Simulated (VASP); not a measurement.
# CuSi32Ni32 (a cell with a defect) in VASP: a series of runs, part 2 of 2

VASP 6.6.1. Earlier steps stand in the parts before.

## Step 3: Single point, PBE

Contents of INCAR:

```
SYSTEM = CuSi32Ni32
PREC     = Accurate       ! precision mode
ENCUT    = 520            ! plane-wave cutoff, eV
EDIFF    = 1E-6           ! SCF threshold, eV
ISMEAR   = 1              ! smearing method
SIGMA    = 0.1            ! smearing width, eV
LREAL    = Auto         
LASPH    = .True.         ! aspherical terms in the spheres
NELM     = 80             ! most SCF steps
ALGO     = Normal         ! electronic algorithm
ISIF     = 2              ! what is computed and relaxed
LWAVE    = .False.        ! write WAVECAR
LCHARG   = .False.        ! write CHGCAR
GGA      = PE             ! functional
NBANDS   = 268            ! bands
LUSENCCL = .False.
```

Contents of KPOINTS:

```
regular mesh
0
Gamma
  2 2 2
  0 0 0
```

Contents of POSCAR:

```
CuSi32Ni32
1.0
   10.2768180000      0.0000000000      0.0000000000
    5.1384090000      6.7941234500      0.0000000000
    0.0000000000      0.0000000000     11.1970076300
Si Ni Cu
32 32 1
Direct
    0.2251068928      0.3737284680      0.2917119405
    0.4450048953      0.8750740451      0.3057301155
    0.0252396982      0.1247431477      0.2069773832
    0.2749219554      0.6254600065      0.2069491143
    0.2219160849      0.8750698713      0.4575824819
    0.4732721700      0.3710554654      0.4611044834
    0.0284433848      0.6216438655      0.0397048913
    0.2819739891      0.1197406239      0.0409277651
    0.2235628461      0.3748578276      0.7939389989
    0.4734707578      0.8750689066      0.7945089902
    0.0271196737      0.1251842187      0.7074692749
    0.2772107134      0.6249016760      0.7074690075
    0.2230460037      0.8750643500      0.9545992904
    0.4738274955      0.3775523567      0.9545883773
    0.0304172691      0.6229393068      0.5459484942
    0.2740424474      0.1259636611      0.5453849547
    0.7237670341      0.3763511166      0.2917286692
    0.9741140774      0.8750416255      0.2926396381
    0.5209493810      0.1524441063      0.1936208474
    0.7983800201      0.5976795106      0.1935654544
    0.7319644897      0.8750612913      0.4786737206
    0.9692560879      0.3790849800      0.4611058972
    0.5266023392      0.6304097227      0.0409474821
    0.7750528365      0.1284388370      0.0396969368
    0.7233414923      0.3752697748      0.7939336567
    0.9767492051      0.8750971751      0.7954736796
    0.5264839964      0.1251221410      0.7083831654
    0.7764904347      0.6250275676      0.7083728995
    0.7229104727      0.8750641052      0.9543476618
    0.9762735496      0.3726203568      0.9545917577
    0.5249624290      0.6241320570      0.5453352973
    0.7782521510      0.1271929762      0.5459490472
    0.1829362821      0.1341936539      0.3456768704
    0.4420708020      0.6159692209      0.3456437127
    0.0663714252      0.3659337182      0.1532203388
    0.3047651055      0.8751749087      0.1536916944
    0.1919832489      0.6252130570      0.4060563604
    0.4330103000      0.1330513244      0.4112451746
    0.0597282306      0.8750864550      0.0929635656
    0.3033371949      0.3830360683      0.0892626229
    0.1940750710      0.1235398945      0.8430168261
    0.4424704553      0.6266339001      0.8430176868
    0.0579105637      0.3748028669      0.6581083541
    0.3076251815      0.8750316202      0.6563415950
    0.1934142036      0.6244221680      0.9052392894
    0.4429568749      0.1262899756      0.9063153205
    0.0591432858      0.8750459084      0.5955713733
    0.3075822599      0.3746253213      0.5963492332
    0.6915440831      0.1313767261      0.3459950691
    0.9478933347      0.6186695063      0.3459724720
    0.5573128546      0.3840923467      0.1532151956
    0.8185519484      0.8750099409      0.1460114789
    0.6910603629      0.6170177597      0.4112362641
    0.9421353769      0.1248994957      0.4060894742
    0.5600816539      0.8750425367      0.0927234073
    0.8112964226      0.3671085037      0.0892683187
    0.6922350057      0.1255928731      0.8432253327
    0.9427499608      0.6245447385      0.8432283434
    0.5576433091      0.3753560604      0.6580947601
    0.8116763381      0.8750453507      0.6633574312
    0.6941422398      0.6238599481      0.9063093249
    0.9428028134      0.1257344179      0.9052431479
    0.5558043768      0.8750773793      0.5979140026
    0.8071882437      0.3754647052      0.5963532850
    0.6598794719     -0.1249632231      0.2947175699
```

Potentials or basis: VASP PAW PBE potentials, release 64 (Si, Ni, Cu).

The run is started by

```sh
> cat potpaw_PBE.64/Si/POTCAR potpaw_PBE.64/Ni/POTCAR potpaw_PBE.64/Cu/POTCAR > POTCAR
> mpirun -np 1 vasp_std > vasp.out
```

Run time: 12 min. Hardware: 1 × NVIDIA H100 80GB with 1 thread of Intel Xeon Platinum 8481C at 2.70GHz (Sapphire Rapids), shared host; peak memory 2.3 GiB.

The run converged. Its results:

| Property | Result |
| --- | --- |
| Free energy | -383.1223 eV |
| Pressure | 3.4 GPa |
| Largest force | 0.030 eV/Å |
| Band gap on the k mesh | zero (an odd number of electrons rules out a gap without spin polarisation) |

Forces in eV/Å, atoms in the order of the input:
```
Si  -0.004  0.007 -0.002
Si  -0.012 -0.001  0.018
Si  -0.001 -0.004 -0.002
Si  -0.001  0.000 -0.003
Si   0.005 -0.002  0.000
Si   0.003  0.004  0.000
Si   0.004 -0.005  0.000
Si  -0.002  0.001  0.002
Si  -0.004 -0.001  0.004
Si  -0.002  0.000  0.002
Si   0.002 -0.002  0.000
Si   0.004  0.004  0.000
Si   0.000  0.000 -0.004
Si   0.002 -0.001 -0.003
Si  -0.005  0.001  0.000
Si  -0.005 -0.004  0.000
Si  -0.002 -0.005 -0.002
Si   0.007  0.001 -0.001
Si  -0.002  0.002  0.000
Si  -0.004 -0.001  0.000
Si   0.015 -0.002  0.001
Si   0.005 -0.005  0.001
Si  -0.002  0.002  0.003
Si   0.007  0.004 -0.001
Si  -0.002  0.000  0.004
Si  -0.002  0.001  0.001
Si   0.001  0.003 -0.005
Si   0.004 -0.003 -0.003
Si   0.005 -0.002 -0.004
Si   0.001 -0.001 -0.004
Si  -0.005  0.005  0.002
Si  -0.003  0.001  0.000
Ni   0.008  0.010  0.002
Ni   0.004 -0.012  0.004
Ni  -0.002 -0.007 -0.002
Ni  -0.014 -0.003 -0.007
Ni   0.007 -0.002  0.003
Ni   0.015 -0.005  0.000
Ni  -0.015 -0.001 -0.005
Ni  -0.017  0.007 -0.007
Ni   0.010 -0.001 -0.001
Ni   0.015  0.000 -0.001
Ni  -0.011  0.002 -0.002
Ni  -0.008  0.000  0.004
Ni   0.013 -0.001  0.006
Ni   0.014 -0.001  0.003
Ni  -0.013  0.001  0.002
Ni  -0.009 -0.001 -0.003
Ni   0.002 -0.002 -0.007
Ni   0.004  0.004 -0.005
Ni  -0.004  0.010 -0.002
Ni  -0.026  0.003  0.013
Ni   0.011  0.007  0.000
Ni   0.006  0.002  0.001
Ni  -0.008  0.001  0.012
Ni  -0.019 -0.007 -0.008
Ni   0.013 -0.004 -0.005
Ni   0.012  0.004 -0.006
Ni  -0.012  0.000 -0.001
Ni  -0.008  0.000  0.015
Ni   0.014  0.000  0.004
Ni   0.010  0.002  0.005
Ni  -0.018  0.000 -0.002
Ni  -0.011  0.001 -0.002
Cu   0.027  0.000 -0.014
```

Stress tensor (GPa, compression positive):
```
 4.26  0.00 -0.32
 0.00  2.91  0.00
-0.32  0.00  3.00
```

Levels at points of the mesh, in eV from the Fermi level:
| k point | band 226 | band 227 | band 228 | band 229 | band 230 | band 231 | band 232 | band 233 |
| --- | --- | --- | --- | --- | --- | --- | --- | --- |
| (0.00, 0.00, 0.00) | -0.34 | -0.31 | -0.31 | -0.28 | -0.12 | -0.05 | 0.26 | 0.35 |
| (0.50, 0.00, 0.00) | -0.09 | -0.06 | -0.05 | 0.01 | 0.02 | 0.04 | 0.50 | 0.53 |
| (0.50, 0.50, 0.00) | -0.09 | -0.06 | -0.05 | 0.01 | 0.02 | 0.04 | 0.50 | 0.53 |
| (0.00, 0.50, 0.00) | 0.33 | 0.36 | 0.43 | 0.45 | 0.51 | 0.51 | 0.54 | 0.58 |
| (0.00, 0.00, 0.50) | -0.43 | -0.41 | -0.39 | -0.32 | -0.18 | -0.13 | -0.12 | -0.10 |
| (0.50, 0.00, 0.50) | -0.38 | -0.34 | -0.33 | -0.26 | -0.02 | 0.01 | 0.05 | 0.06 |
| (0.50, 0.50, 0.50) | -0.38 | -0.34 | -0.33 | -0.26 | -0.02 | 0.01 | 0.05 | 0.06 |
| (0.00, 0.50, 0.50) | -0.17 | -0.14 | -0.09 | -0.08 | 1.04 | 1.04 | 1.09 | 1.18 |

Caveat: the k points lie up to 0.38 Å⁻¹ apart, too coarse for converged energies and pressures of a metal; an odd number of electrons without spin polarisation forces a metal; a magnetic or distorted state may lie lower. Spin polarisation is off, so any magnetic state and its effect on volume and gap are missing.
